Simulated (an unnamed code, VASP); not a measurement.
One calculation of CuAu, two programs

INCAR

```
ALGO = Normal ; EDIFF = 1E-6
EDIFFG = -0.01 ; ENCUT = 600
IBRION = 2 ; ISIF = 3
ISMEAR = -1 ; LASPH = T
LCHARG = F ; LREAL = F
LWAVE = F ; NELM = 80
NSW = 80 ; PREC = Accurate
SIGMA = 0.1
```

Contents of KPOINTS:

```
k-points
0
Gamma
  11 11 9
```

File POSCAR:

```
CuAu
1.0
    2.8107494600      0.0000000000      0.0000000000
    0.0000000000      2.8107494600      0.0000000000
    0.0000000000      0.0000000000      3.6850000000
Cu Au
1 1
Direct
    0.5000000000      0.5000000000      0.5000000000
    0.0000000000      0.0000000000      0.0000000000
```

Input for the unnamed code:

```yaml
crystal:
  lattice:
    - [2.81074946, 0.0, 0.0]
    - [0.0, 2.81074946, 0.0]
    - [0.0, 0.0, 3.685]
  atoms:
    - { symbol: Cu, position: [0.5, 0.5, 0.5] }
    - { symbol: Au, position: [0.0, 0.0, 0.0] }
  symmetry: { tolerance: 0.0003 }
hamiltonian:
  xc: lda
  pseudopotentials: { kind: paw, paw: { folder: soft_1 } }
basis:
  ecutwfc: 420
magnetization:
  spin_polarized: false
scf:
  occupations: { method: fermi_dirac, width: 0.1 }
kpoints:
  mp_grid: { grid: [11, 11, 9], shift: [0, 0, 0] }
output:
  forces: true
  stress: true
  eigenvalues: true
relax:
  max_steps: 60
  cell: {}
```

Alike in both runs: task relaxation of cell and atoms; functional LDA; k mesh 11 × 11 × 9; occupations fermi-dirac, width 0.1 eV; no spin polarisation.

|  | VASP | unnamed code |
| --- | --- | --- |
| version | VASP 6.6.1 | unnamed code |
| potentials or method | VASP PAW LDA potentials, release 64 (Cu, Au), cutoff 600 eV | PAW plane waves |
| valence electrons in the cell | 22 | 38 |

|  | VASP | unnamed code | unnamed code less VASP |
| --- | --- | --- | --- |
| gap on the k mesh at the Fermi level, each at its own relaxed structure (eV) | none | none | - |
| relaxed volume (Å³/atom) | 13.81 | 13.77 | -0.042 |
| relaxed cell length with the largest relative difference (Å) | 2.776 | 2.771 | -0.0042 |

LDA's correlation is that of Perdew and Zunger in VASP and of Perdew and Wang (1992) in the unnamed code. A gap of «none» marks a metal or a gap that the smearing closes. VASP's potentials hold 22 valence electrons a cell and the unnamed code's 38, so a difference there can come from the potentials and not from the codes.

Neither program's run includes spin-orbit coupling.

How long it took:

|  | unnamed code | VASP |
| --- | --- | --- |
| wall time | 18 s | not given |
| run on | 2 threads | 1 core |
| processor | Arm Neoverse V1 | Intel Xeon Platinum 8559C (Emerald Rapids) |
| launch command | `dft run input.yaml --threads 2 --pin off --max-ram 5632MiB --backend cpu --events-out ev --progress --plain --runs-dir out` | `mpirun -np 1 vasp_std > vasp.out` |

Each time is that of a single run on a host shared with other jobs, which can slow it. The unnamed code's time covers its whole relaxation, of 8 steps. The unnamed code was a development build. These times show the scale of the cost.
